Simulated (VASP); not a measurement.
# P in VASP: further runs

P is run at these levels: PBE; tasks: single point.

Everything below comes from runs of VASP 6.6.1. Logs are shortened: lines on timing, memory, paths and dates and some standing lists are left out, and cuts for length are marked.

## (1) The cell of the first run

The typed cell holds 2 atoms: a = 2.495 Å, b = 2.422 Å, c = 4.845 Å, α = 90.00°, β = 90.00°, γ = 90.00°.

## (2) Single point, PBE (strain +0.0150 x Voigt [1, -1, 0, 0, 0, 0])

INCAR reads:

```
  ALGO = Normal
  EDIFF = 1E-6
  ENCUT = 520
  GGA = PE
  ISIF = 2
  ISMEAR = 0
  LASPH = T
  LCHARG = F
  LREAL = F
  LWAVE = F
  NBANDS = 12
  NELM = 100
  PREC = Accurate
  SIGMA = 0.15
```

KPOINTS reads:

```
k-points
0
Gamma
  24 24 12
```

POSCAR reads:

```
P
1.0
    2.4954862269      0.0000000000      0.0051694020
    0.0000000000      2.4217668014      0.0000000000
   -0.0104070958      0.0000000000      4.8446881202
P
2
Direct
    0.9999995512      0.0000000000      0.2500188639
    0.0000004488      0.0000000000      0.7499811361
```

Potentials or basis: VASP PAW PBE potentials, release 64 (P).

On the command line:

```
> cat potpaw_PBE.64/P/POTCAR > POTCAR
> mpirun -np 1 vasp_std > vasp.out
```

OUTCAR:

```text
EDIFF = 1E-6
   ENCUT = 520
   GGA = PE
   ISIF = 2
   ISMEAR = 0
   LASPH = T
   LREAL = F
   NELM = 100
   PREC = Accurate

 ion  position               nearest neighbor table
   1  1.000  0.000  0.250-   2 2.42   2 2.42
   2  0.000  0.000  0.750-   1 2.42   1 2.42

  LATTYP: Found a simple monoclinic cell.
 ALAT       =     2.4954915811
 B/A-ratio  =     0.9704568109
 C/A-ratio  =     1.9413807423
 COS(beta)  =    -0.0000766444

  Lattice vectors:

 A1 = (   2.4954862269,   0.0000000000,   0.0051694020)
 A2 = (   0.0000000000,   2.4217668014,   0.0000000000)
 A3 = (  -0.0104070958,   0.0000000000,   4.8446881202)

Analysis of symmetry for initial positions (statically):
=====================================================================
 Subroutine PRICEL returns:
 Original cell was already a primitive cell.

 Routine SETGRP: Setting up the symmetry group for a
 simple monoclinic supercell.

 Subroutine GETGRP returns: Found  4 space group operations
 (whereof  4 operations were pure point group operations)
 out of a pool of  4 trial point group operations.

The static configuration has the point symmetry C_2h.

Analysis of symmetry for dynamics (positions and initial velocities):
=====================================================================
 Subroutine PRICEL returns:
 Original cell was already a primitive cell.

 Routine SETGRP: Setting up the symmetry group for a
 simple monoclinic supercell.

 Subroutine GETGRP returns: Found  4 space group operations
 (whereof  4 operations were pure point group operations)
 out of a pool of  4 trial point group operations.

The dynamic configuration has the point symmetry C_2h.

 Subroutine INISYM returns: Found  4 space group operations
 (whereof  4 operations are pure point group operations),
 and found     1 'primitive' translations

----------------------------------------------------------------------------------------

                                     Primitive cell

  volume of cell :      29.2789

  direct lattice vectors                    reciprocal lattice vectors
     2.495486227  0.000000000  0.005169402     0.400721727  0.000000000  0.000860809
     0.000000000  2.421766801  0.000000000     0.000000000  0.412921673  0.000000000
    -0.010407096  0.000000000  4.844688120    -0.000427580  0.000000000  0.206410717

  length of vectors
     2.495491581  2.421766801  4.844699298     0.400722651  0.412921673  0.206411160

  position of ions in fractional coordinates (direct lattice)
     0.999999551  0.000000000  0.250018864
     0.000000449  0.000000000  0.749981136

  ion indices of the primitive-cell ions
   primitive index   ion index
                 1           1
                 2           2

----------------------------------------------------------------------------------------

 KPOINTS: k-points

Automatic generation of k-mesh.
 Grid dimensions read from file:
 generate k-points for:   24   24   12

 Generating k-lattice:

  Cartesian coordinates                     Fractional coordinates (reciprocal lattice)
     0.016696739  0.000000000  0.000035867     0.041666667  0.000000000  0.000000000
     0.000000000  0.017205070  0.000000000     0.000000000  0.041666667  0.000000000
    -0.000035632  0.000000000  0.017200893    -0.000000000  0.000000000  0.083333333

  Length of vectors
     0.016696777  0.017205070  0.017200930

  Shift w.r.t. Gamma in fractional coordinates (k-lattice)
     0.000000000  0.000000000  0.000000000

 Subroutine IBZKPT returns following result:
 ===========================================

 Found   1898 irreducible k-points:

 Following reciprocal coordinates:
            Coordinates               Weight
  0.000000  0.000000  0.000000      1.000000
  0.041667  0.000000  0.000000      2.000000
  0.083333  0.000000  0.000000      2.000000
  0.125000  0.000000  0.000000      2.000000
  0.166667  0.000000  0.000000      2.000000
  0.208333  0.000000  0.000000      2.000000
[... 16 lines left out ...]
  0.375000  0.041667  0.000000      4.000000
  0.416667  0.041667  0.000000      4.000000
 [... further k-points ...]
   k-points           NKPTS =   1898   k-points in BZ     NKDIM =   1898   number of bands    NBANDS=     12
   number of dos      NEDOS =    301   number of ions     NIONS =      2
   total plane-waves  NPLWV =  12960
   dimension x,y,z NGX =    20 NGY =   18 NGZ =   36
   dimension x,y,z NGXF=    40 NGYF=   36 NGZF=   72
   ions per type =               2
   NGX,Y,Z   is equivalent  to a cutoff of  13.32, 12.36, 12.35 a.u.
   NGXF,Y,Z  is equivalent  to a cutoff of  26.65, 24.71, 24.71 a.u.
 SYSTEM =  unknown system
   PREC   = accura    normal or accurate (medium, high low for compatibility)
   ISTART =      0    job   : 0-new  1-cont  2-samecut
   ICHARG =      2    charge: 1-file 2-atom 10-const
   ISPIN  =      1    spin polarized calculation?
   LNONCOLLINEAR =      F non collinear calculations
   LSORBIT =      F    spin-orbit coupling
   LASPH  =      T    aspherical Exc in radial PAW
   ENCUT  =  520.0 eV  38.22 Ry    6.18 a.u.   4.64  4.50  9.01*2*pi/ulx,y,z
   NELM   =    100;   NELMIN=  2; NELMDL= -5     # of ELM steps
   EDIFF  = 0.1E-05   stopping-criterion for ELM
   LREAL  =      F    real-space projection
   EDIFFG = 0.1E-04   stopping-criterion for IOM
   NSW    =      0    number of steps for IOM
   IBRION =     -1    ionic relax: 0-MD 1-quasi-New 2-CG
   NFREE  =      0    steps in history (QN), initial steepest desc. (CG)
   ISIF   =      2    stress and relaxation
   ISYM   =      2    0-nonsym 1-usesym 2-fastsym
   POTIM  = 0.5000    time-step for ionic-motion
   TEBEG  =    0.0;   TEEND  =   0.0 temperature during run
   PSTRESS=    0.0 pullay stress
   NELECT =      10.0000    total number of electrons
   NUPDOWN=      -1.0000    fix difference up-down
   EMIN   =  10.00;   EMAX   =-10.00  energy-range for DOS
   EFERMI =   0.00;   METHOD = LEGACY
   ISMEAR =     0;   SIGMA  =   0.15  broadening in eV -4-tet -1-fermi 0-gaus
   EFERMI_NEDOS =   21; number of points for ismear=-14 and -15
   IALGO  =     38    algorithm
   IMIX   =      4    mixing-type and parameters
     AMIX     =   0.40;   BMIX     =  1.00
     AMIX_MAG =   1.60;   BMIX_MAG =  1.00
  volume/ion in A,a.u.               =      14.64        98.79
  Fermi-wavevector in a.u.,A,eV,Ry     =   1.144344  2.162496 17.817130  1.309522
  Thomas-Fermi vector in A             =   2.281036
   LORBIT       =      0    0 simple, 1 ext, 2 COOP (PROOUT), +10 PAW based schemes
   GGA     = PE    functional components
   LHFCALC =     F    Hartree Fock is set to
   AEXX    =    0.0000 exact exchange contribution
   IVDW    =     0    specifies the selected vdW correction
   LEPSILON=     F    determine dielectric tensor
   LRPA    =     F    only Hartree local field effects (RPA)
 non-spin polarized calculation
 Gauss-broadening in eV      SIGMA  =   0.15
  energy-cutoff  :      520.00
  volume of cell :       29.28
 maximum number of plane-waves:       814
   NGX =  9   NGY =  9   NGZ = 19

 number of electron      10.0000000 magnetization

 number of electron       9.9999996 magnetization

 Free energy of the ion-electron system (eV)
  ---------------------------------------------------
  ext. energy  EPLUGINS =         0.00000000
  ---------------------------------------------------
  free energy    TOTEN  =       -10.53365517 eV

  energy without entropy =      -10.52533544  energy(sigma->0) =      -10.52949530

 E-fermi :   9.5968     XC(G=0): -11.2537

 val. band max:        9.5923019385   @ k =  -0.0833   0.0000   0.3333
 cond. band min:       9.5972758446   @ k =   0.0833   0.3750   0.5000
 fundamental gap:      0.0049739060
 Fermi energy:         9.5968369761

 k-point     1 :       0.0000    0.0000    0.0000
  band No.  band energies     occupation
      1      -6.8864      2.00000
      2      -2.4018      2.00000
      3       0.9252      2.00000
      4      13.7436      0.00000
      5      14.9631      0.00000
      6      14.9735      0.00000
      7      16.1588      0.00000
      8      16.5500      0.00000
      9      16.6985      0.00000
     10      17.8989      0.00000
     11      18.9605      0.00000
     12      23.1332      0.00000

 k-point     2 :       0.0417    0.0000    0.0000
  band No.  band energies     occupation
      1      -6.8491      2.00000
      2      -2.3642      2.00000
      3       0.9587      2.00000
      4      12.9911      0.00000
      5      14.9920      0.00000
      6      15.0023      0.00000
      7      16.0753      0.00000
      8      16.5789      0.00000
      9      16.8991      0.00000
     10      17.9258      0.00000
     11      19.5293      0.00000
     12      22.3758      0.00000

 k-point     3 :       0.0833    0.0000    0.0000
  band No.  band energies     occupation
      1      -6.7372      2.00000
      2      -2.2513      2.00000
      3       1.0589      2.00000
      4      11.6516      0.00000
      5      14.9055      0.00000
      6      15.0782      0.00000
      7      15.0885      0.00000
      8      16.6647      0.00000
      9      18.0061      0.00000
     10      18.1869      0.00000
     11      20.5311      0.00000
     12      20.9714      0.00000

 k-point     4 :       0.1250    0.0000    0.0000
  band No.  band energies     occupation
      1      -6.5517      2.00000
      2      -2.0637      2.00000
      3       1.2245      2.00000
      4      10.2314      0.00000
      5      13.6261      0.00000
      6      15.2202      0.00000
      7      15.2305      0.00000
      8      16.8053      0.00000
      9      18.1382      0.00000
     10      19.4723      0.00000
     11      19.4747      0.00000
     12      21.5215      0.00000

 k-point     5 :       0.1667    0.0000    0.0000
  band No.  band energies     occupation
      1      -6.2938      2.00000
      2      -1.8025      2.00000
      3       1.4530      2.00000
      4       8.8240      2.00000
      5      12.3327      0.00000
      6      15.4155      0.00000
      7      15.4258      0.00000
      8      16.9965      0.00000
      9      17.9982      0.00000
     10      18.3196      0.00000
     11      20.6231      0.00000
     12      22.4110      0.00000
[... 228 lines left out ...]
      1      -5.0760      2.00000
      2      -0.5560      2.00000
      3       2.4982      2.00000
      4       4.9578      2.00000
      5       8.6716      2.00000
      6      14.0808      0.00000
      7      15.4190      0.00000
      8      16.2956      0.00000
      9      18.5052      0.00000
     10      18.6772      0.00000
     11      23.3572      0.00000
     12      24.8001      0.00000

 k-point    22 :       0.3333    0.0417    0.0000
  band No.  band energies     occupation
      1      -4.5717      2.00000
      2      -0.0277      2.00000
      3       2.9056      2.00000
      4       3.8136      2.00000
      5       7.5551      2.00000
      6      12.9836      0.00000
      7      15.7579      0.00000
      8      16.6299      0.00000
      9      18.8114      0.00000
     10      19.0002      0.00000
     11      23.9684      0.00000
     12      25.1105      0.00000

 k-point    23 :       0.3750    0.0417    0.0000
  band No.  band energies     occupation
      1      -4.0383      2.00000
      2       0.5461      2.00000
      3       2.7801      2.00000
      4       3.3120      2.00000
      5       6.5200      2.00000
      6      12.0389      0.00000
      7      16.0877      0.00000
      8      16.9564      0.00000
      9      19.1019      0.00000
     10      19.3151      0.00000
     11      24.2468      0.00000
     12      25.4215      0.00000

 k-point    24 :       0.4167    0.0417    0.0000
  band No.  band energies     occupation
      1      -3.5181      2.00000
      2       1.1339      2.00000
      3       1.9014      2.00000
      4       3.6754      2.00000
      5       5.6009      2.00000
      6      11.2901      0.00000
      7      16.3738      0.00000
      8      17.2408      0.00000
      9      19.3475      0.00000
     10      19.5891      0.00000
     11      23.9618      0.00000
     12      24.9387      0.00000

 [... further k-points ...]

------------------------ aborting loop because EDIFF is reached ----------------------------------------

  FORCE on cell =-STRESS in cart. coord.  units (eV):
  Direction    XX          YY          ZZ          XY          YZ          ZX
  --------------------------------------------------------------------------------------
  -------------------------------------------------------------------------------------
  Total       -0.6616978      0.3167514      0.3134233      0.0000000      0.0000000     -0.0010865
  in kB      -36.2088737     17.3330067     17.1508852      0.0000000      0.0000000     -0.0594568
  external PRESSURE =      -0.5749939 kB  Pullay stress =       0.0000000 kB

 VOLUME and BASIS-vectors are now :
 -----------------------------------------------------------------------------
  energy-cutoff  :      520.00
  volume of cell :       29.28
      direct lattice vectors                 reciprocal lattice vectors
     2.495486227  0.000000000  0.005169402     0.400721727  0.000000000  0.000860809
     0.000000000  2.421766801  0.000000000     0.000000000  0.412921673  0.000000000
    -0.010407096  0.000000000  4.844688120    -0.000427580  0.000000000  0.206410717

 POSITION                                       TOTAL-FORCE (eV/Angst)
 -----------------------------------------------------------------------------------
      2.49288      0.00000      1.21643         0.000004      0.000000     -0.000321
     -0.00780      0.00000      3.63342        -0.000004      0.000000      0.000321
 -----------------------------------------------------------------------------------
    total drift:                                0.000000      0.000000     -0.000000

  FREE ENERGIE OF THE ION-ELECTRON SYSTEM (eV)
  ---------------------------------------------------
  free  energy   TOTEN  =       -10.5336551703 eV

  energy  without entropy=      -10.5253354362  energy(sigma->0) =      -10.52949530
```

Run time: 3.4 min. Hardware: 1 thread of Intel Xeon Platinum 8488C (Sapphire Rapids), shared host; peak memory 0.56 GiB.

Results:

```
Free energy            : -10.5337 eV
Pressure               : -0.1 GPa
Band gap on the k mesh : zero (bands 5 and 6 overlap by 9.35 eV)
```

Caveat: the cell differs from its parent crystal (strain +0.0150 x Voigt [1, -1, 0, 0, 0, 0]); the stress differs along the axes, from -4 to 2 GPa.

(Continued in part 2 of 2.)
